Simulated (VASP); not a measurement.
Input of a VASP 6.6.1 run:

Contents of POSCAR:

```
As
1.0
    3.8235837527      0.0000000000      0.0000000000
    0.0000000000      2.7036820000      0.0000000000
    0.0000000000      0.0000000000     19.6471675055
As
5
Direct
    0.5000000000      0.5000000000      0.3053875322
    0.0000000000      0.5000000000      0.4026937661
    0.5000000000      0.5000000000      0.5000000000
    0.0000000000      0.5000000000      0.5973062339
    0.5000000000      0.5000000000      0.6946124678
```

INCAR.step1

```
PREC = Accurate ; ENCUT = 440
ISMEAR = 1 ; SIGMA = 0.1
LREAL = F ; LASPH = T
NELM = 120 ; LDIPOL = T
IDIPOL = 3 ; DIPOL = 0.5 0.5 0.500
NBANDS = 20 ; GGA = PE
ALGO = Normal ; EDIFF = 1E-5
LWAVE = T ; LCHARG = F
GGA_COMPAT = F ; NELMDL = -8
```

The input INCAR.step2:

```
PREC = Accurate ; ENCUT = 440
EDIFF = 1E-6 ; ISMEAR = 1
SIGMA = 0.1 ; LREAL = F
LASPH = T ; NELM = 120
ALGO = Normal ; ISIF = 2
LWAVE = F ; LCHARG = F
LDIPOL = T ; IDIPOL = 3
DIPOL = 0.5 0.5 0.500 ; METAGGA = R2SCAN
LMIXTAU = T ; NBANDS = 20
ISTART = 1 ; GGA_COMPAT = F
```

Contents of KPOINTS:

```
regular mesh
0
Gamma
  5 6 1
```

Potentials or basis: VASP PAW PBE potentials, release 64 (As).

Launch:

```console
$ cat potpaw_PBE.64/As/POTCAR > POTCAR
$ cp INCAR.step1 INCAR
$ mpirun -np 1 vasp_std > vasp.out
$ cp INCAR.step2 INCAR
$ mpirun -np 1 vasp_std > vasp.out
```

Q: Predict the largest force.

A: 1.110 eV/Å.

Q: Estimate the band gap on the k mesh.

A: Zero (an odd number of electrons rules out a gap without spin polarisation).

Forces in eV/Å, atoms in the order of the input:
```
As   0.000  0.000  0.613
As   0.000  0.000 -1.110
As   0.000  0.000  0.000
As   0.000  0.000  1.110
As   0.000  0.000 -0.613
```

Caveat: the k points lie up to 0.39 Å⁻¹ apart, too coarse for converged energies and pressures of a metal; the PAW data sets were made with another functional, which shifts forces and pressure a little; an odd number of electrons without spin polarisation forces a metal; a magnetic or distorted state may lie lower.

The r2SCAN single point behind this (5 atoms in its input) needed 93 s (wall time) on one MPI rank of Intel Xeon 6975P-C (Granite Rapids). The host was shared with other jobs.
